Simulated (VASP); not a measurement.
# ZrZnN (P4mm) in VASP: single point with PBE

Aim: the single point of ZrZnN with PBE.

All numbers are computed with VASP 6.6.1; they aren't measurements. Logs are shortened: lines on timing, memory, paths and dates and some standing lists are left out, and cuts for length are marked.

### Step 1. The cell of the first run

Symmetry: P4mm, No. 99, tetragonal system. Conventional cell: a = 3.249 Å, b = 3.249 Å, c = 6.567 Å, α = 90.00°, β = 90.00°, γ = 90.00°. Within 2.4 Å of Zr (site symmetry 4mm) lie 1 N at 1.79 Å. Zn (site symmetry 4mm) has 1 N at 1.85 Å within 2.5 Å. Within 2.4 Å of N (site symmetry 4mm) lie 1 Zr at 1.79 Å and 1 Zn at 1.85 Å.

### Step 2. Single point, PBE

Contents of INCAR:

```
PREC = Accurate
ENCUT = 600
EDIFF = 1E-6
ISMEAR = 0
SIGMA = 0.1
LREAL = F
LASPH = T
NELM = 120
ALGO = Normal
ISIF = 2
LWAVE = F
LCHARG = T
GGA = PE
LELF = T
LVHAR = T
NBANDS = 22
GGA_COMPAT = F
```

Contents of KPOINTS:

```
regular mesh
0
Gamma
  14 14 8
```

Contents of POSCAR:

```
ZrZnN
1.0
    3.2486705585      0.0000000000      0.0000000000
    0.0000000000      3.2486705585      0.0000000000
    0.0000000000      0.0000000000      6.5673730855
Zr Zn N
1 1 1
Direct
    0.5000000000      0.5000000000      0.7139581869
    0.5000000000      0.5000000000      0.1597931156
    0.5000000000      0.5000000000      0.4409678174
```

Potentials or basis: VASP PAW PBE potentials, release 64 (Zr_sv, Zn, N).

The run is started by

```sh
> cat potpaw_PBE.64/Zr_sv/POTCAR potpaw_PBE.64/Zn/POTCAR potpaw_PBE.64/N/POTCAR > POTCAR
> mpirun -np 1 vasp_std > vasp.out
```

OUTCAR:

```text
PREC = Accurate
   ENCUT = 600
   EDIFF = 1E-6
   ISMEAR = 0
   LREAL = F
   LASPH = T
   NELM = 120
   ISIF = 2
   GGA = PE

 ion  position               nearest neighbor table
   1  0.500  0.500  0.714-   3 1.79   2 2.93
   2  0.500  0.500  0.160-   3 1.85   1 2.93
   3  0.500  0.500  0.441-   1 1.79   2 1.85

  LATTYP: Found a simple tetragonal cell.
 ALAT       =     3.2486705585
 C/A-ratio  =     2.0215571161

  Lattice vectors:

 A1 = (   3.2486705585,   0.0000000000,   0.0000000000)
 A2 = (   0.0000000000,   3.2486705585,   0.0000000000)
 A3 = (   0.0000000000,   0.0000000000,   6.5673730855)

Analysis of symmetry for initial positions (statically):
=====================================================================
 Subroutine PRICEL returns:
 Original cell was already a primitive cell.

 Routine SETGRP: Setting up the symmetry group for a
 simple tetragonal supercell.

 Subroutine GETGRP returns: Found  8 space group operations
 (whereof  8 operations were pure point group operations)
 out of a pool of 16 trial point group operations.

The static configuration has the point symmetry C_4v.

Analysis of symmetry for dynamics (positions and initial velocities):
=====================================================================
 Subroutine PRICEL returns:
 Original cell was already a primitive cell.

 Routine SETGRP: Setting up the symmetry group for a
 simple tetragonal supercell.

 Subroutine GETGRP returns: Found  8 space group operations
 (whereof  8 operations were pure point group operations)
 out of a pool of 16 trial point group operations.

The dynamic configuration has the point symmetry C_4v.

 Subroutine INISYM returns: Found  8 space group operations
 (whereof  8 operations are pure point group operations),
 and found     1 'primitive' translations

----------------------------------------------------------------------------------------

                                     Primitive cell

  volume of cell :      69.3111

  direct lattice vectors                    reciprocal lattice vectors
     3.248670559  0.000000000  0.000000000     0.307818223  0.000000000  0.000000000
     0.000000000  3.248670559  0.000000000     0.000000000  0.307818223  0.000000000
     0.000000000  0.000000000  6.567373085     0.000000000  0.000000000  0.152267884

  length of vectors
     3.248670559  3.248670559  6.567373085     0.307818223  0.307818223  0.152267884

  position of ions in fractional coordinates (direct lattice)
     0.500000000  0.500000000  0.713958187
     0.500000000  0.500000000  0.159793116
     0.500000000  0.500000000  0.440967817

  ion indices of the primitive-cell ions
   primitive index   ion index
                 1           1
                 2           2
                 3           3

----------------------------------------------------------------------------------------

 KPOINTS: regular mesh

Automatic generation of k-mesh.
 Grid dimensions read from file:
 generate k-points for:   14   14    8

 Generating k-lattice:

  Cartesian coordinates                     Fractional coordinates (reciprocal lattice)
     0.021987016  0.000000000  0.000000000     0.071428571  0.000000000  0.000000000
     0.000000000  0.021987016  0.000000000     0.000000000  0.071428571  0.000000000
     0.000000000  0.000000000  0.019033485     0.000000000  0.000000000  0.125000000

  Length of vectors
     0.021987016  0.021987016  0.019033485

  Shift w.r.t. Gamma in fractional coordinates (k-lattice)
     0.000000000  0.000000000  0.000000000

 Subroutine IBZKPT returns following result:
 ===========================================

 Found    180 irreducible k-points:

 Following reciprocal coordinates:
            Coordinates               Weight
  0.000000  0.000000  0.000000      1.000000
  0.071429  0.000000  0.000000      4.000000
  0.142857  0.000000  0.000000      4.000000
  0.214286  0.000000  0.000000      4.000000
  0.285714  0.000000  0.000000      4.000000
  0.357143  0.000000  0.000000      4.000000
[... 16 lines left out ...]
  0.285714  0.214286  0.000000      8.000000
  0.357143  0.214286  0.000000      8.000000
 [... further k-points ...]
   k-points           NKPTS =    180   k-points in BZ     NKDIM =    180   number of bands    NBANDS=     22
   number of dos      NEDOS =    301   number of ions     NIONS =      3
   total plane-waves  NPLWV =  42336
   dimension x,y,z NGX =    28 NGY =   28 NGZ =   54
   dimension x,y,z NGXF=    56 NGYF=   56 NGZF=  108
   ions per type =               1   1   1
   NGX,Y,Z   is equivalent  to a cutoff of  14.33, 14.33, 13.67 a.u.
   NGXF,Y,Z  is equivalent  to a cutoff of  28.66, 28.66, 27.34 a.u.
 SYSTEM =  unknown system
   PREC   = accura    normal or accurate (medium, high low for compatibility)
   ISTART =      0    job   : 0-new  1-cont  2-samecut
   ICHARG =      2    charge: 1-file 2-atom 10-const
   ISPIN  =      1    spin polarized calculation?
   LNONCOLLINEAR =      F non collinear calculations
   LSORBIT =      F    spin-orbit coupling
   LASPH  =      T    aspherical Exc in radial PAW
   ENCUT  =  600.0 eV  44.10 Ry    6.64 a.u.   6.49  6.49 13.12*2*pi/ulx,y,z
   NELM   =    120;   NELMIN=  2; NELMDL= -5     # of ELM steps
   EDIFF  = 0.1E-05   stopping-criterion for ELM
   LREAL  =      F    real-space projection
   EDIFFG = 0.1E-04   stopping-criterion for IOM
   NSW    =      0    number of steps for IOM
   IBRION =     -1    ionic relax: 0-MD 1-quasi-New 2-CG
   NFREE  =      0    steps in history (QN), initial steepest desc. (CG)
   ISIF   =      2    stress and relaxation
   ISYM   =      2    0-nonsym 1-usesym 2-fastsym
   POTIM  = 0.5000    time-step for ionic-motion
   TEBEG  =    0.0;   TEEND  =   0.0 temperature during run
   PSTRESS=    0.0 pullay stress
   NELECT =      29.0000    total number of electrons
   NUPDOWN=      -1.0000    fix difference up-down
   EMIN   =  10.00;   EMAX   =-10.00  energy-range for DOS
   EFERMI =   0.00;   METHOD = LEGACY
   ISMEAR =     0;   SIGMA  =   0.10  broadening in eV -4-tet -1-fermi 0-gaus
   EFERMI_NEDOS =   21; number of points for ismear=-14 and -15
   IALGO  =     38    algorithm
   IMIX   =      4    mixing-type and parameters
     AMIX     =   0.40;   BMIX     =  1.00
     AMIX_MAG =   1.60;   BMIX_MAG =  1.00
  volume/ion in A,a.u.               =      23.10       155.91
  Fermi-wavevector in a.u.,A,eV,Ry     =   1.224447  2.313868 20.398797  1.499269
  Thomas-Fermi vector in A             =   2.359521
   LORBIT       =      0    0 simple, 1 ext, 2 COOP (PROOUT), +10 PAW based schemes
   GGA     = PE    functional components
   LHFCALC =     F    Hartree Fock is set to
   AEXX    =    0.0000 exact exchange contribution
   IVDW    =     0    specifies the selected vdW correction
   LEPSILON=     F    determine dielectric tensor
   LRPA    =     F    only Hartree local field effects (RPA)
 non-spin polarized calculation
 Gauss-broadening in eV      SIGMA  =   0.10
  energy-cutoff  :      600.00
  volume of cell :       69.31
 maximum number of plane-waves:      2350
 NGX is ok and might be reduce to    28

 number of electron      29.0000009 magnetization

 Free energy of the ion-electron system (eV)
  ---------------------------------------------------
  ext. energy  EPLUGINS =         0.00000000
  ---------------------------------------------------
  free energy    TOTEN  =       -15.70691127 eV

  energy without entropy =      -15.69561445  energy(sigma->0) =      -15.70126286

 E-fermi :   2.2674     XC(G=0):  -9.1054

 val. band max:        2.2606323315   @ k =   0.3571   0.0714   0.2500
 cond. band min:       2.2795108846   @ k =   0.3571   0.2857   0.0000
 fundamental gap:      0.0188785532
 Fermi energy:         2.2674244680

 k-point     1 :       0.0000    0.0000    0.0000
  band No.  band energies     occupation
      1     -46.0517      2.00000
      2     -24.4124      2.00000
      3     -23.9747      2.00000
      4     -23.9747      2.00000
      5     -10.2752      2.00000
      6      -4.5198      2.00000
[... 14 lines left out ...]
     21      11.8663      0.00000
     22      12.4235      0.00000

 k-point     2 :       0.0714    0.0000    0.0000
  band No.  band energies     occupation
      1     -46.0497      2.00000
      2     -24.4099      2.00000
      3     -23.9976      2.00000
      4     -23.9728      2.00000
      5     -10.2601      2.00000
      6      -4.5128      2.00000
[... 14 lines left out ...]
     21      11.3521      0.00000
     22      12.1075      0.00000

 k-point     3 :       0.1429    0.0000    0.0000
  band No.  band energies     occupation
      1     -46.0442      2.00000
      2     -24.4029      2.00000
      3     -24.0613      2.00000
      4     -23.9675      2.00000
      5     -10.2173      2.00000
      6      -4.4989      2.00000
[... 14 lines left out ...]
     21      10.3283      0.00000
     22      12.0968      0.00000

 k-point     4 :       0.2143    0.0000    0.0000
  band No.  band energies     occupation
      1     -46.0362      2.00000
      2     -24.3927      2.00000
      3     -24.1522      2.00000
      4     -23.9597      2.00000
      5     -10.1543      2.00000
      6      -4.4863      2.00000
[... 14 lines left out ...]
     21       9.5894      0.00000
     22      11.7712      0.00000

 k-point     5 :       0.2857    0.0000    0.0000
  band No.  band energies     occupation
      1     -46.0273      2.00000
      2     -24.3813      2.00000
      3     -24.2515      2.00000
      4     -23.9511      2.00000
      5     -10.0827      2.00000
      6      -4.4755      2.00000
[... 14 lines left out ...]
     21       9.3563      0.00000
     22      10.9070      0.00000

 k-point     6 :       0.3571    0.0000    0.0000
  band No.  band energies     occupation
      1     -46.0192      2.00000
      2     -24.3712      2.00000
      3     -24.3394      2.00000
      4     -23.9434      2.00000
      5     -10.0166      2.00000
      6      -4.4682      2.00000
[... 14 lines left out ...]
     21       9.5333      0.00000
     22      10.0625      0.00000

 k-point     7 :       0.4286    0.0000    0.0000
  band No.  band energies     occupation
      1     -46.0136      2.00000
      2     -24.3999      2.00000
      3     -24.3637      2.00000
      4     -23.9380      2.00000
      5      -9.9697      2.00000
      6      -4.4843      2.00000
[... 324 lines left out ...]
      6      -4.4766      2.00000
[... 14 lines left out ...]
     21       9.5743      0.00000
     22      10.0594      0.00000

 k-point    21 :       0.5000    0.1429    0.0000
  band No.  band energies     occupation
      1     -46.0043      2.00000
      2     -24.4108      2.00000
      3     -24.3523      2.00000
      4     -24.0192      2.00000
      5      -9.9044      2.00000
      6      -4.4851      2.00000
[... 14 lines left out ...]
     21       9.1239      0.00000
     22      10.2033      0.00000

 k-point    22 :       0.2143    0.2143    0.0000
  band No.  band energies     occupation
      1     -46.0208      2.00000
      2     -24.3733      2.00000
      3     -24.1392      2.00000
      4     -24.1298      2.00000
      5     -10.0408      2.00000
      6      -4.3885      2.00000
[... 14 lines left out ...]
     21       9.5239      0.00000
     22      10.3458      0.00000

 k-point    23 :       0.2857    0.2143    0.0000
  band No.  band energies     occupation
      1     -46.0120      2.00000
      2     -24.3623      2.00000
      3     -24.2325      2.00000
      4     -24.1241      2.00000
      5      -9.9736      2.00000
      6      -4.4138      2.00000
[... 14 lines left out ...]
     21       9.2829      0.00000
     22      10.4955      0.00000

 k-point    24 :       0.3571    0.2143    0.0000
  band No.  band energies     occupation
      1     -46.0040      2.00000
      2     -24.3523      2.00000
      3     -24.3190      2.00000
      4     -24.1151      2.00000
      5      -9.9115      2.00000
      6      -4.4456      2.00000
[... 14 lines left out ...]
     21       9.4157      0.00000
     22      10.6484      0.00000

 [... further k-points ...]

------------------------ aborting loop because EDIFF is reached ----------------------------------------

  FORCE on cell =-STRESS in cart. coord.  units (eV):
  Direction    XX          YY          ZZ          XY          YZ          ZX
  --------------------------------------------------------------------------------------
  -------------------------------------------------------------------------------------
  Total       -0.0376424     -0.0376424      0.3728585      0.0000000      0.0000000      0.0000000
  in kB       -0.8701313     -0.8701313      8.6188961      0.0000000      0.0000000      0.0000000
  external PRESSURE =       2.2928779 kB  Pullay stress =       0.0000000 kB

 VOLUME and BASIS-vectors are now :
 -----------------------------------------------------------------------------
  energy-cutoff  :      600.00
  volume of cell :       69.31
      direct lattice vectors                 reciprocal lattice vectors
     3.248670559  0.000000000  0.000000000     0.307818223  0.000000000  0.000000000
     0.000000000  3.248670559  0.000000000     0.000000000  0.307818223  0.000000000
     0.000000000  0.000000000  6.567373085     0.000000000  0.000000000  0.152267884

 POSITION                                       TOTAL-FORCE (eV/Angst)
 -----------------------------------------------------------------------------------
      1.62434      1.62434      4.68883         0.000000     -0.000000      0.122032
      1.62434      1.62434      1.04942         0.000000      0.000000     -0.088286
      1.62434      1.62434      2.89600         0.000000      0.000000     -0.033746
 -----------------------------------------------------------------------------------
    total drift:                                0.000000      0.000000      0.002171

  FREE ENERGIE OF THE ION-ELECTRON SYSTEM (eV)
  ---------------------------------------------------
  free  energy   TOTEN  =       -15.7069112715 eV

  energy  without entropy=      -15.6956144480  energy(sigma->0) =      -15.70126286
```

Wall time 5 min (1 thread of Intel Xeon 8481C, shared host); peak memory 0.48 GiB.

Results:

```yaml
Free_energy: -15.7069 eV
Pressure: 0.2 GPa
Largest_force: 0.122 eV/Å
Band_gap_on_the_k_mesh: zero (an odd number of electrons rules out a gap without spin polarisation)
```

Forces in eV/Å, atoms in the order of the input:
```
Zr   0.000  0.000  0.122
Zn   0.000  0.000 -0.088
N    0.000  0.000 -0.034
```

Levels at points of the mesh, in eV from the Fermi level:
| k point | band 10 | band 11 | band 12 | band 13 | band 14 | band 15 | band 16 | band 17 | band 18 | band 19 |
| --- | --- | --- | --- | --- | --- | --- | --- | --- | --- | --- |
| (0.00, 0.00, 0.00) | -6.49 | -4.38 | -2.98 | -1.93 | -0.50 | -0.50 | -0.37 | 4.34 | 4.64 | 4.64 |
| (0.50, 0.00, 0.00) | -6.46 | -2.85 | -2.66 | -1.36 | -0.67 | -0.29 | -0.20 | 2.51 | 2.95 | 5.03 |
| (0.50, 0.50, 0.00) | -6.40 | -2.35 | -2.08 | -2.08 | -1.02 | 1.14 | 1.17 | 1.17 | 5.56 | 5.61 |
| (0.00, 0.00, 0.50) | -6.49 | -5.32 | -2.68 | -0.59 | -0.59 | -0.37 | -0.02 | 3.66 | 4.34 | 5.06 |
| (0.50, 0.00, 0.50) | -6.56 | -3.52 | -3.00 | -0.74 | -0.36 | 0.26 | 1.12 | 2.23 | 2.51 | 4.59 |
| (0.50, 0.50, 0.50) | -6.40 | -2.52 | -2.32 | -2.32 | -1.01 | 2.44 | 2.44 | 2.52 | 3.58 | 3.58 |
